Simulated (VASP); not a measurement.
# Au (Im-3m) in VASP: a series of runs

Runs on Au. Level: PBEsol. Tasks: single point, relaxation of cell and atoms.

Everything below comes from runs of VASP 6.6.1. Logs are shortened: lines on timing, memory, paths and dates and some standing lists are left out, and cuts for length are marked.

## 1. The cell of the first run

It takes space group Im-3m (No. 229, cubic). The conventional cell has a = 3.240 Å, b = 3.240 Å, c = 3.240 Å, α = 90.00°, β = 90.00°, γ = 90.00°. Within 3.7 Å of Au (site symmetry m-3m) lie 14 Au at 2.81 to 3.24 Å.

This isn't the form of Au at room conditions, which is fcc.

## 2. Single point, PBEsol

INCAR

```
SYSTEM = Au
PREC     = Accurate       ! precision mode
ENCUT    = 500            ! plane-wave cutoff, eV
EDIFF    = 1E-6           ! SCF threshold, eV
ISMEAR   = 0              ! smearing method
SIGMA    = 0.1            ! smearing width, eV
LREAL    = .False.        ! projectors in reciprocal space
LASPH    = .True.         ! aspherical terms in the spheres
NELM     = 120            ! most SCF steps
ALGO     = Normal         ! electronic algorithm
ISIF     = 2              ! what is computed and relaxed
LWAVE    = .False.        ! write WAVECAR
LCHARG   = .True.         ! write CHGCAR
GGA      = PS             ! functional
LELF     = .True.         ! ELF
LVHAR    = .True.       
NBANDS   = 12             ! bands
GGA_COMPAT= .False.
```

KPOINTS

```
Automatic mesh
0
Gamma
  8 8 8
  0 0 0
```

POSCAR

```
Au
1.0
   -1.6198059006      1.6198059006      1.6198059006
    1.6198059006     -1.6198059006      1.6198059006
    1.6198059006      1.6198059006     -1.6198059006
Au
1
Direct
    0.0000000000      0.0000000000      0.0000000000
```

Potentials or basis: VASP PAW PBE potentials, release 64 (Au).

Command:

```console
$ cat potpaw_PBE.64/Au/POTCAR > POTCAR
$ mpirun -np 1 vasp_std > vasp.out
```

OUTCAR:

```text
SYSTEM = Au
   PREC = Accurate
   ENCUT = 500
   EDIFF = 1E-6
   ISMEAR = 0
   LREAL = .False.
   LASPH = .True.
   NELM = 120
   ISIF = 2
   GGA = PS

 ion  position               nearest neighbor table
   1  0.000  0.000  0.000-

  LATTYP: Found a body centered cubic cell.
 ALAT       =     3.2396118012

  Lattice vectors:

 A1 = (  -1.6198059006,   1.6198059006,   1.6198059006)
 A2 = (   1.6198059006,  -1.6198059006,   1.6198059006)
 A3 = (   1.6198059006,   1.6198059006,  -1.6198059006)

Analysis of symmetry for initial positions (statically):
=====================================================================
 Subroutine PRICEL returns:
 Original cell was already a primitive cell.

 Routine SETGRP: Setting up the symmetry group for a
 body centered cubic supercell.

 Subroutine GETGRP returns: Found 48 space group operations
 (whereof 48 operations were pure point group operations)
 out of a pool of 48 trial point group operations.

The static configuration has the point symmetry O_h .

Analysis of symmetry for dynamics (positions and initial velocities):
=====================================================================
 Subroutine PRICEL returns:
 Original cell was already a primitive cell.

 Routine SETGRP: Setting up the symmetry group for a
 body centered cubic supercell.

 Subroutine GETGRP returns: Found 48 space group operations
 (whereof 48 operations were pure point group operations)
 out of a pool of 48 trial point group operations.

The dynamic configuration has the point symmetry O_h .

 Subroutine INISYM returns: Found 48 space group operations
 (whereof 48 operations are pure point group operations),
 and found     1 'primitive' translations

----------------------------------------------------------------------------------------

                                     Primitive cell

  volume of cell :      17.0000

  direct lattice vectors                    reciprocal lattice vectors
    -1.619805901  1.619805901  1.619805901     0.000000000  0.308678960  0.308678960
     1.619805901 -1.619805901  1.619805901     0.308678960  0.000000000  0.308678960
     1.619805901  1.619805901 -1.619805901     0.308678960  0.308678960  0.000000000

  length of vectors
     2.805586118  2.805586118  2.805586118     0.436537971  0.436537971  0.436537971

  position of ions in fractional coordinates (direct lattice)
     0.000000000  0.000000000  0.000000000

  ion indices of the primitive-cell ions
   primitive index   ion index
[... 81 lines left out ...]
   POTIM  = 0.5000    time-step for ionic-motion
   TEBEG  =    0.0;   TEEND  =   0.0 temperature during run
   PSTRESS=    0.0 pullay stress
   NELECT =      11.0000    total number of electrons
   NUPDOWN=      -1.0000    fix difference up-down
   EMIN   =  10.00;   EMAX   =-10.00  energy-range for DOS
   EFERMI =   0.00;   METHOD = LEGACY
   ISMEAR =     0;   SIGMA  =   0.10  broadening in eV -4-tet -1-fermi 0-gaus
   EFERMI_NEDOS =   21; number of points for ismear=-14 and -15
   IALGO  =     38    algorithm
   IMIX   =      4    mixing-type and parameters
     AMIX     =   0.40;   BMIX     =  1.00
     AMIX_MAG =   1.60;   BMIX_MAG =  1.00
  volume/ion in A,a.u.               =      17.00       114.72
  Fermi-wavevector in a.u.,A,eV,Ry     =   1.415977  2.675808 27.279543  2.004990
  Thomas-Fermi vector in A             =   2.537359
   LORBIT       =      0    0 simple, 1 ext, 2 COOP (PROOUT), +10 PAW based schemes
   GGA     = PS    functional components
   LHFCALC =     F    Hartree Fock is set to
   AEXX    =    0.0000 exact exchange contribution
   IVDW    =     0    specifies the selected vdW correction
   LEPSILON=     F    determine dielectric tensor
   LRPA    =     F    only Hartree local field effects (RPA)
 non-spin polarized calculation
 Gauss-broadening in eV      SIGMA  =   0.10
  energy-cutoff  :      500.00
  volume of cell :       17.00
 maximum number of plane-waves:       456
   NGX = 11   NGY = 11   NGZ = 11

 number of electron      11.0000003 magnetization

 Free energy of the ion-electron system (eV)
  ---------------------------------------------------
  ext. energy  EPLUGINS =         0.00000000
  ---------------------------------------------------
  free energy    TOTEN  =        -3.86685988 eV

  energy without entropy =       -3.85990869  energy(sigma->0) =       -3.86338428

 E-fermi :   9.5278     XC(G=0): -12.9052

 val. band max:        9.1477210598   @ k =  -0.3750   0.3750   0.2500
 cond. band min:       9.5401766315   @ k =   0.3750   0.1250   0.0000
 fundamental gap:      0.3924555717
 Fermi energy:         9.5278271618

 k-point     1 :       0.0000    0.0000    0.0000
  band No.  band energies     occupation
      1      -0.6165      2.00000
      2       4.4229      2.00000
      3       4.4229      2.00000
      4       4.4229      2.00000
      5       6.3848      2.00000
      6       6.3848      2.00000
      7      25.8225      0.00000
      8      25.8225      0.00000
      9      25.8225      0.00000
     10      33.6758      0.00000
     11      33.6758      0.00000
     12      33.6758      0.00000
[... 331 lines left out ...]
 k-point    24 :      -0.3750    0.3750    0.2500
  band No.  band energies     occupation
      1       3.2431      2.00000
      2       3.6893      2.00000
      3       5.0731      2.00000
      4       5.6068      2.00000
      5       7.0164      2.00000
      6       9.1477      2.00000
      7      17.7299      0.00000
      8      20.6129      0.00000
      9      22.9439      0.00000
     10      26.0018      0.00000
     11      32.0257      0.00000
     12      34.6472      0.00000

 [... further k-points ...]

------------------------ aborting loop because EDIFF is reached ----------------------------------------

  FORCE on cell =-STRESS in cart. coord.  units (eV):
  Direction    XX          YY          ZZ          XY          YZ          ZX
  --------------------------------------------------------------------------------------
  -------------------------------------------------------------------------------------
  Total       -0.0000110     -0.0000110     -0.0000110      0.0000000     -0.0000000     -0.0000000
  in kB       -0.0010397     -0.0010397     -0.0010397      0.0000000     -0.0000000     -0.0000000
  external PRESSURE =      -0.0010397 kB  Pullay stress =       0.0000000 kB

 VOLUME and BASIS-vectors are now :
 -----------------------------------------------------------------------------
  energy-cutoff  :      500.00
  volume of cell :       17.00
      direct lattice vectors                 reciprocal lattice vectors
    -1.619805901  1.619805901  1.619805901     0.000000000  0.308678960  0.308678960
     1.619805901 -1.619805901  1.619805901     0.308678960  0.000000000  0.308678960
     1.619805901  1.619805901 -1.619805901     0.308678960  0.308678960  0.000000000

 POSITION                                       TOTAL-FORCE (eV/Angst)
 -----------------------------------------------------------------------------------
      0.00000      0.00000      0.00000         0.000000     -0.000000     -0.000000
 -----------------------------------------------------------------------------------
    total drift:                                0.000000      0.000000      0.000000

  FREE ENERGIE OF THE ION-ELECTRON SYSTEM (eV)
  ---------------------------------------------------
  free  energy   TOTEN  =        -3.8668598780 eV

  energy  without entropy=       -3.8599086896  energy(sigma->0) =       -3.86338428
```

OSZICAR:

```text
N       E                     dE             d eps       ncg     rms          rms(c)
DAV:   1     0.498595522133E+02    0.49860E+02   -0.55120E+03   736   0.787E+02
DAV:   2    -0.346331969219E+01   -0.53323E+02   -0.50388E+02   824   0.190E+02
DAV:   3    -0.423414019879E+01   -0.77082E+00   -0.77038E+00   828   0.216E+01
DAV:   4    -0.423651962160E+01   -0.23794E-02   -0.23794E-02   784   0.141E+00
DAV:   5    -0.423653642357E+01   -0.16802E-04   -0.16803E-04   852   0.110E-01    0.933E+00
DAV:   6    -0.389495107049E+01    0.34159E+00   -0.93027E-01   736   0.766E+00    0.578E+00
DAV:   7    -0.387015977434E+01    0.24791E-01   -0.79103E-02   804   0.222E+00    0.288E+00
DAV:   8    -0.386688924071E+01    0.32705E-02   -0.19988E-03   764   0.416E-01    0.354E-01
DAV:   9    -0.386685632666E+01    0.32914E-04   -0.24711E-05   784   0.453E-02    0.181E-02
DAV:  10    -0.386685982818E+01   -0.35015E-05   -0.13673E-06   764   0.878E-03    0.224E-03
DAV:  11    -0.386685987795E+01   -0.49769E-07   -0.63952E-08   416   0.208E-03
   1 F= -.38668599E+01 E0= -.38633843E+01  d E =-.695119E-02
```

stdout:

```text
POSCAR found type information on POSCAR Au
 POSCAR found :  1 types and       1 ions
 scaLAPACK will be used
 -----------------------------------------------------------------------------
|                                                                             |
|                                                                             |
|     You enforced a specific xc type in the INCAR file but a different       |
|     I HOPE YOU KNOW WHAT YOU ARE DOING!                                     |
|                                                                             |
 -----------------------------------------------------------------------------

 LDA part: xc-table for (Slater+PW92), standard interpolation
 POSCAR, INCAR and KPOINTS ok, starting setup
 FFT: planning ... GRIDC
 FFT: planning ... GRID_SOFT
 FFT: planning ... GRID
 WAVECAR not read
 entering main loop
```

It took 5.5 s on 1 thread of Intel Xeon (Emerald Rapids), shared host; peak memory 0.13 GiB.

Results:

* Free energy: -3.8669 eV
* Pressure: 0.0 GPa
* Band gap on the k mesh: zero (an odd number of electrons rules out a gap without spin polarisation)

Caveat: the PAW data sets were made with another functional, which shifts forces and pressure a little; spin-orbit coupling is left out, which moves the levels of the heavy elements.

## 3. Relaxation of cell and atoms, PBEsol

INCAR

```
ALGO = Normal ; EDIFF = 1E-7
EDIFFG = -0.002 ; ENCUT = 500
GGA = PS ; GGA_COMPAT = F
IBRION = 2 ; ISIF = 3
ISMEAR = 0 ; LASPH = T
LCHARG = F ; LREAL = F
LWAVE = F ; NELM = 120
NELMIN = 4 ; NSW = 100
PREC = Accurate ; SIGMA = 0.1
```

KPOINTS

```
k-points
0
Gamma
  18 18 18
```

POSCAR is that of step 2.

Potentials or basis: VASP PAW PBE potentials, release 64 (Au).

Command:

```console
$ cat potpaw_PBE.64/Au/POTCAR > POTCAR
$ mpirun -np 1 vasp_std > vasp.out
```

Wall time 37 s (1 thread of Intel Xeon (Emerald Rapids), shared host); peak memory 0.16 GiB.

The run converged. Its results:

| Quantity | Value |
| --- | --- |
| Free energy | -3.9049 eV |
| Relaxed volume | 17.01 Å³/atom |
| Relaxed cell | a = 2.806 Å, b = 2.806 Å, c = 2.806 Å, α = 109.47°, β = 109.47°, γ = 109.47° |
| Space group after relaxing (to 0.1 Å) | Im-3m (No. 229) |
| Energy gained by relaxing | 0.0 meV/atom |
| Ionic steps | 3 |
| Pressure after relaxing | 0.0 GPa |
| Band gap on the k mesh | zero (an odd number of electrons rules out a gap without spin polarisation) |

Final structure:
```
Au
1.0
    -1.62014    1.62014    1.62014
     1.62014   -1.62014    1.62014
     1.62014    1.62014   -1.62014
Au
1
Direct
  0.00000 0.00000 0.00000
```

Levels at points of the mesh, in eV from the Fermi level:
| k point | band 2 | band 3 | band 4 | band 5 | band 6 | band 7 | band 8 | band 9 |
| --- | --- | --- | --- | --- | --- | --- | --- | --- |
| (0.00, 0.00, 0.00) | -4.90 | -4.90 | -4.90 | -2.94 | -2.94 | 16.48 | 16.48 | 16.48 |
| (0.50, 0.00, 0.00) | -6.00 | -3.09 | -2.73 | -1.38 | -0.73 | 3.55 | 12.33 | 13.88 |
| (0.50, 0.50, 0.50) | -6.88 | -1.77 | -1.77 | -1.77 | 6.23 | 6.23 | 6.23 | 9.70 |

Caveat: the PAW data sets were made with another functional, which shifts forces and pressure a little; spin-orbit coupling is left out, which moves the levels of the heavy elements.

## 4. Single point, PBEsol

This run uses another cell than the first one, of 17.04 Å³/atom.

INCAR

```
SYSTEM = Au
PREC     = Accurate       ! precision mode
ENCUT    = 500            ! plane-wave cutoff, eV
EDIFF    = 1E-6           ! SCF threshold, eV
ISMEAR   = 0              ! smearing method
SIGMA    = 0.1            ! smearing width, eV
LREAL    = .False.        ! projectors in reciprocal space
LASPH    = .True.         ! aspherical terms in the spheres
NELM     = 120            ! most SCF steps
ALGO     = Normal         ! electronic algorithm
ISIF     = 2              ! what is computed and relaxed
LWAVE    = .False.        ! write WAVECAR
LCHARG   = .False.        ! write CHGCAR
GGA      = PS             ! functional
NBANDS   = 12             ! bands
GGA_COMPAT= .False.
```

KPOINTS

```
Automatic mesh
0
Gamma
  18 18 18
  0 0 0
```

POSCAR

```
Au
1.0
   -1.6210414374      1.6210414374      1.6210414374
    1.6210414374     -1.6210414374      1.6210414374
    1.6210414374      1.6210414374     -1.6210414374
Au
1
Direct
    0.0000000000      0.0000000000      0.0000000000
```

Potentials or basis: VASP PAW PBE potentials, release 64 (Au).

Command:

```console
$ cat potpaw_PBE.64/Au/POTCAR > POTCAR
$ mpirun -np 1 vasp_std > vasp.out
```

OUTCAR:

```text
SYSTEM = Au
   PREC = Accurate
   ENCUT = 500
   EDIFF = 1E-6
   ISMEAR = 0
   LREAL = .False.
   LASPH = .True.
   NELM = 120
   ISIF = 2
   GGA = PS

 ion  position               nearest neighbor table
   1  0.000  0.000  0.000-

  LATTYP: Found a body centered cubic cell.
 ALAT       =     3.2420828748

  Lattice vectors:

 A1 = (  -1.6210414374,   1.6210414374,   1.6210414374)
 A2 = (   1.6210414374,  -1.6210414374,   1.6210414374)
 A3 = (   1.6210414374,   1.6210414374,  -1.6210414374)
[... 538 lines left out ...]
     12      32.6803      0.00000

 [... further k-points ...]

------------------------ aborting loop because EDIFF is reached ----------------------------------------

  FORCE on cell =-STRESS in cart. coord.  units (eV):
  Direction    XX          YY          ZZ          XY          YZ          ZX
  --------------------------------------------------------------------------------------
  -------------------------------------------------------------------------------------
  Total       -0.0302898     -0.0302898     -0.0302898      0.0000000     -0.0000000      0.0000000
  in kB       -2.8481636     -2.8481636     -2.8481636      0.0000000     -0.0000000      0.0000000
  external PRESSURE =      -2.8481636 kB  Pullay stress =       0.0000000 kB

 VOLUME and BASIS-vectors are now :
 -----------------------------------------------------------------------------
  energy-cutoff  :      500.00
  volume of cell :       17.04
      direct lattice vectors                 reciprocal lattice vectors
    -1.621041437  1.621041437  1.621041437     0.000000000  0.308443688  0.308443688
     1.621041437 -1.621041437  1.621041437     0.308443688  0.000000000  0.308443688
     1.621041437  1.621041437 -1.621041437     0.308443688  0.308443688  0.000000000

 POSITION                                       TOTAL-FORCE (eV/Angst)
 -----------------------------------------------------------------------------------
      0.00000      0.00000      0.00000         0.000000     -0.000000      0.000000
 -----------------------------------------------------------------------------------
    total drift:                                0.000000     -0.000000      0.000000

  FREE ENERGIE OF THE ION-ELECTRON SYSTEM (eV)
  ---------------------------------------------------
  free  energy   TOTEN  =        -3.9049521205 eV

  energy  without entropy=       -3.9045281828  energy(sigma->0) =       -3.90474015
```

OSZICAR:

```text
N       E                     dE             d eps       ncg     rms          rms(c)
DAV:   1     0.472052523517E+02    0.47205E+02   -0.54904E+03  4920   0.791E+02
DAV:   2    -0.360429436613E+01   -0.50810E+02   -0.47827E+02  5572   0.183E+02
DAV:   3    -0.425618304100E+01   -0.65189E+00   -0.65148E+00  5544   0.200E+01
DAV:   4    -0.425821683705E+01   -0.20338E-02   -0.20337E-02  5368   0.130E+00
DAV:   5    -0.425823113315E+01   -0.14296E-04   -0.14297E-04  5524   0.104E-01    0.927E+00
DAV:   6    -0.393157844821E+01    0.32665E+00   -0.90639E-01  5080   0.753E+00    0.576E+00
DAV:   7    -0.390810323630E+01    0.23475E-01   -0.73914E-02  5460   0.214E+00    0.285E+00
DAV:   8    -0.390496623959E+01    0.31370E-02   -0.15182E-03  5232   0.361E-01    0.301E-01
DAV:   9    -0.390494894719E+01    0.17292E-04   -0.99298E-06  5188   0.262E-02    0.101E-02
DAV:  10    -0.390495211784E+01   -0.31707E-05   -0.11845E-06  5212   0.878E-03    0.193E-03
DAV:  11    -0.390495212052E+01   -0.26724E-08   -0.55088E-08  2704   0.192E-03
   1 F= -.39049521E+01 E0= -.39047402E+01  d E =-.423938E-03
```

Wall time 35 s (1 thread of Intel Xeon 8481C, shared host); peak memory 0.15 GiB.

What came out:

```
Free energy            : -3.9050 eV
Pressure               : -0.3 GPa
Band gap on the k mesh : zero (an odd number of electrons rules out a gap without spin polarisation)
```

Caveat: the PAW data sets were made with another functional, which shifts forces and pressure a little; spin-orbit coupling is left out, which moves the levels of the heavy elements.

## 5. Overview

| task | cell | k mesh | gap on the mesh (eV) | pressure (GPa) |
| --- | --- | --- | --- | --- |
| single point | a = 2.806 Å, angles 109.5°, 1 atom | 8 × 8 × 8 | none | 0.0 |
| relaxation of cell and atoms | relaxed from a = 2.806 Å, angles 109.5°, 1 atom | 18 × 18 × 18 | none | 0.0 |
| single point | a = 2.808 Å, angles 109.5°, 1 atom | 18 × 18 × 18 | none | -0.3 |

Alike in all rows: level PBEsol; potentials or basis VASP PAW PBE potentials, release 64 (Au); no spin polarisation; cutoff (eV) 500; smearing gaussian 0.1 eV.

Caveats: the PAW data sets were made with another functional, which shifts forces and pressure a little; spin-orbit coupling is left out, which moves the levels of the heavy elements.

Total energies depend on the potentials used, so only differences within one code and one set of settings carry meaning.

The gap in the log of VASP goes by the Fermi energy; the results here count the filled bands.